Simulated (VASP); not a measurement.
# TiTe2 (Fm-3m) in VASP: further runs

Aim: see how the results for TiTe2 move with the level of theory and the settings. Levels: PBE, r2SCAN. Tasks: single point.

Everything below comes from runs of VASP 6.6.1. Logs are shortened: lines on timing, memory, paths and dates and some standing lists are left out, and cuts for length are marked.

## 1. The cell of the first run

The structure is cubic, space group Fm-3m (No. 225). Conventional cell: a = 6.880 Å, b = 6.880 Å, c = 6.880 Å, α = 90.00°, β = 90.00°, γ = 90.00°. Within 3.9 Å of Ti (site symmetry m-3m) lie 8 Te at 2.98 Å. Within 3.9 Å of Te (site symmetry -43m) lie 4 Ti at 2.98 Å and 6 Te at 3.44 Å.

## 2. Single point, PBE

File INCAR:

```
SYSTEM = TiTe2
PREC = Accurate
ENCUT = 500
EDIFF = 1E-6
ISMEAR = -1
SIGMA = 0.02
LREAL = .FALSE.
LASPH = .TRUE.
NELM = 120
ALGO = Normal
ISIF = 2
LWAVE = .FALSE.
LCHARG = .FALSE.
GGA = PE
NBANDS = 19
GGA_COMPAT = .FALSE.
```

File KPOINTS:

```
Automatic mesh
0
G
  6 6 6
  0 0 0
```

File POSCAR:

```
TiTe2
1.0
    0.0000000000      3.4401227409      3.4401227409
    3.4401227409      0.0000000000      3.4401227409
    3.4401227409      3.4401227409      0.0000000000
Ti Te
1 2
Direct
    0.0000000000      0.0000000000      0.0000000000
    0.2500000000      0.2500000000      0.2500000000
    0.7500000000      0.7500000000      0.7500000000
```

Potentials or basis: VASP PAW PBE potentials, release 64 (Ti_sv, Te).

Run with:

```sh
> cat potpaw_PBE.64/Ti_sv/POTCAR potpaw_PBE.64/Te/POTCAR > POTCAR
> mpirun -np 1 vasp_std > vasp.out
```

OUTCAR:

```text
SYSTEM = TiTe2
   PREC = Accurate
   ENCUT = 500
   EDIFF = 1E-6
   ISMEAR = -1
   LREAL = .FALSE.
   LASPH = .TRUE.
   NELM = 120
   ISIF = 2
   GGA = PE

 ion  position               nearest neighbor table
   1  0.000  0.000  0.000-   3 2.98   3 2.98   3 2.98   2 2.98   3 2.98   2 2.98   2 2.98   2 2.98

   2  0.250  0.250  0.250-   1 2.98   1 2.98   1 2.98   1 2.98   3 3.44   3 3.44   3 3.44   3 3.44
                             3 3.44   3 3.44
   3  0.750  0.750  0.750-   1 2.98   1 2.98   1 2.98   1 2.98   2 3.44   2 3.44   2 3.44   2 3.44
                             2 3.44   2 3.44

  LATTYP: Found a face centered cubic cell.
 ALAT       =     6.8802454818

  Lattice vectors:

 A1 = (   0.0000000000,   3.4401227409,   3.4401227409)
 A2 = (   3.4401227409,   0.0000000000,   3.4401227409)
 A3 = (   3.4401227409,   3.4401227409,   0.0000000000)

Analysis of symmetry for initial positions (statically):
=====================================================================
 Subroutine PRICEL returns:
 Original cell was already a primitive cell.

 Routine SETGRP: Setting up the symmetry group for a
 face centered cubic supercell.

 Subroutine GETGRP returns: Found 48 space group operations
 (whereof 48 operations were pure point group operations)
 out of a pool of 48 trial point group operations.

The static configuration has the point symmetry O_h .

Analysis of symmetry for dynamics (positions and initial velocities):
=====================================================================
 Subroutine PRICEL returns:
 Original cell was already a primitive cell.

 Routine SETGRP: Setting up the symmetry group for a
 face centered cubic supercell.

 Subroutine GETGRP returns: Found 48 space group operations
 (whereof 48 operations were pure point group operations)
 out of a pool of 48 trial point group operations.

The dynamic configuration has the point symmetry O_h .

 Subroutine INISYM returns: Found 48 space group operations
 (whereof 48 operations are pure point group operations),
 and found     1 'primitive' translations

----------------------------------------------------------------------------------------

                                     Primitive cell

  volume of cell :      81.4239

[... 75 lines left out ...]
   ISPIN  =      1    spin polarized calculation?
   LNONCOLLINEAR =      F non collinear calculations
   LSORBIT =      F    spin-orbit coupling
   LASPH  =      T    aspherical Exc in radial PAW
   ENCUT  =  500.0 eV  36.75 Ry    6.06 a.u.   8.87  8.87  8.87*2*pi/ulx,y,z
   NELM   =    120;   NELMIN=  2; NELMDL= -5     # of ELM steps
   EDIFF  = 0.1E-05   stopping-criterion for ELM
   LREAL  =      F    real-space projection
   EDIFFG = 0.1E-04   stopping-criterion for IOM
   NSW    =      0    number of steps for IOM
   IBRION =     -1    ionic relax: 0-MD 1-quasi-New 2-CG
   NFREE  =      0    steps in history (QN), initial steepest desc. (CG)
   ISIF   =      2    stress and relaxation
   ISYM   =      2    0-nonsym 1-usesym 2-fastsym
   POTIM  = 0.5000    time-step for ionic-motion
   TEBEG  =    0.0;   TEEND  =   0.0 temperature during run
   PSTRESS=    0.0 pullay stress
   NELECT =      24.0000    total number of electrons
   NUPDOWN=      -1.0000    fix difference up-down
   EMIN   =  10.00;   EMAX   =-10.00  energy-range for DOS
   EFERMI =   0.00;   METHOD = LEGACY
   ISMEAR =    -1;   SIGMA  =   0.02  broadening in eV -4-tet -1-fermi 0-gaus
   EFERMI_NEDOS =   21; number of points for ismear=-14 and -15
   IALGO  =     38    algorithm
   IMIX   =      4    mixing-type and parameters
     AMIX     =   0.40;   BMIX     =  1.00
     AMIX_MAG =   1.60;   BMIX_MAG =  1.00
  volume/ion in A,a.u.               =      27.14       183.16
  Fermi-wavevector in a.u.,A,eV,Ry     =   1.089502  2.058860 16.150310  1.187014
  Thomas-Fermi vector in A             =   2.225706
   LORBIT       =      0    0 simple, 1 ext, 2 COOP (PROOUT), +10 PAW based schemes
   GGA     = PE    functional components
   LHFCALC =     F    Hartree Fock is set to
   AEXX    =    0.0000 exact exchange contribution
   IVDW    =     0    specifies the selected vdW correction
   LEPSILON=     F    determine dielectric tensor
   LRPA    =     F    only Hartree local field effects (RPA)
 non-spin polarized calculation
  energy-cutoff  :      500.00
  volume of cell :       81.42
 maximum number of plane-waves:      2085
   NGX = 17   NGY = 17   NGZ = 17

 number of electron      23.9999994 magnetization

 Free energy of the ion-electron system (eV)
  ---------------------------------------------------
  ext. energy  EPLUGINS =         0.00000000
  ---------------------------------------------------
  free energy    TOTEN  =       -15.02836915 eV

  energy without entropy =      -15.01863441  energy(sigma->0) =      -15.02350178

 E-fermi :   7.3803     XC(G=0):  -9.7657

 val. band max:        7.3675629037   @ k =  -0.3333   0.5000   0.1667
 cond. band min:       7.3871624424   @ k =  -0.3333   0.3333   0.1667
 fundamental gap:      0.0195995387
 Fermi energy:         7.3802628262

 k-point     1 :       0.0000    0.0000    0.0000
  band No.  band energies     occupation
      1     -50.4022      2.00000
      2     -26.6551      2.00000
      3     -26.6551      2.00000
      4     -26.6551      2.00000
      5      -5.8392      2.00000
      6      -2.0526      2.00000
[... 329 lines left out ...]
      6      -3.7561      2.00000
[... 11 lines left out ...]
     18      10.7595      0.00000
     19      12.7790      0.00000

------------------------ aborting loop because EDIFF is reached ----------------------------------------

  FORCE on cell =-STRESS in cart. coord.  units (eV):
  Direction    XX          YY          ZZ          XY          YZ          ZX
  --------------------------------------------------------------------------------------
  -------------------------------------------------------------------------------------
  Total       -0.1114901     -0.1114901     -0.1114901      0.0000000      0.0000000      0.0000000
  in kB       -2.1937895     -2.1937895     -2.1937895      0.0000000      0.0000000      0.0000000
  external PRESSURE =      -2.1937895 kB  Pullay stress =       0.0000000 kB

 VOLUME and BASIS-vectors are now :
 -----------------------------------------------------------------------------
  energy-cutoff  :      500.00
  volume of cell :       81.42
      direct lattice vectors                 reciprocal lattice vectors
     0.000000000  3.440122741  3.440122741    -0.145343651  0.145343651  0.145343651
     3.440122741  0.000000000  3.440122741     0.145343651 -0.145343651  0.145343651
     3.440122741  3.440122741  0.000000000     0.145343651  0.145343651 -0.145343651

 POSITION                                       TOTAL-FORCE (eV/Angst)
 -----------------------------------------------------------------------------------
      0.00000      0.00000      0.00000        -0.000000     -0.000000     -0.000000
      1.72006      1.72006      1.72006        -0.000000     -0.000000     -0.000000
      5.16018      5.16018      5.16018         0.000000      0.000000      0.000000
 -----------------------------------------------------------------------------------
    total drift:                               -0.000000      0.000000      0.000000

  FREE ENERGIE OF THE ION-ELECTRON SYSTEM (eV)
  ---------------------------------------------------
  free  energy   TOTEN  =       -15.0283691502 eV

  energy  without entropy=      -15.0186344105  energy(sigma->0) =      -15.02350178
```

OSZICAR:

```text
N       E                     dE             d eps       ncg     rms          rms(c)
DAV:   1     0.173434577155E+03    0.17343E+03   -0.10465E+04   608   0.113E+03
DAV:   2    -0.129708593262E+01   -0.17473E+03   -0.17000E+03   642   0.291E+02
DAV:   3    -0.169387841579E+02   -0.15642E+02   -0.15274E+02   940   0.813E+01
DAV:   4    -0.174901214929E+02   -0.55134E+00   -0.54873E+00   764   0.140E+01
DAV:   5    -0.175054881605E+02   -0.15367E-01   -0.15364E-01   896   0.239E+00    0.133E+01
DAV:   6    -0.187964590716E+02   -0.12910E+01   -0.57277E+01   700   0.375E+01    0.186E+01
DAV:   7    -0.153746615274E+02    0.34218E+01   -0.52941E+01   705   0.365E+01    0.644E+00
DAV:   8    -0.150313306031E+02    0.34333E+00   -0.19101E+00   666   0.851E+00    0.229E+00
DAV:   9    -0.150897582327E+02   -0.58428E-01   -0.33706E-01   881   0.361E+00    0.225E+00
DAV:  10    -0.150278010458E+02    0.61957E-01   -0.27149E-01   713   0.326E+00    0.686E-01
DAV:  11    -0.150284832483E+02   -0.68220E-03   -0.38246E-03   688   0.426E-01    0.397E-01
DAV:  12    -0.150283914841E+02    0.91764E-04   -0.14024E-03   766   0.231E-01    0.200E-01
DAV:  13    -0.150284007360E+02   -0.92519E-05   -0.51266E-04   719   0.154E-01    0.644E-02
DAV:  14    -0.150283683250E+02    0.32411E-04   -0.11040E-04   719   0.575E-02    0.239E-02
DAV:  15    -0.150283691502E+02   -0.82512E-06   -0.80592E-06   679   0.253E-02
   1 F= -.15028369E+02 E0= -.15023502E+02  d E =-.973474E-02
```

Run time: 49 s. Hardware: 1 thread of AMD EPYC 7R43 (Zen 3), shared host; peak memory 0.16 GiB.

Results:

```
Free energy            : -15.0284 eV
Pressure               : -0.2 GPa
Band gap on the k mesh : zero (bands 12 and 13 overlap by 0.31 eV)
```

Caveat: the structure was generated, so it needn't be the stable form of TiTe2; spin-orbit coupling is left out, which moves the levels of the heavy elements.

(Part 1 of 2 ends here.)
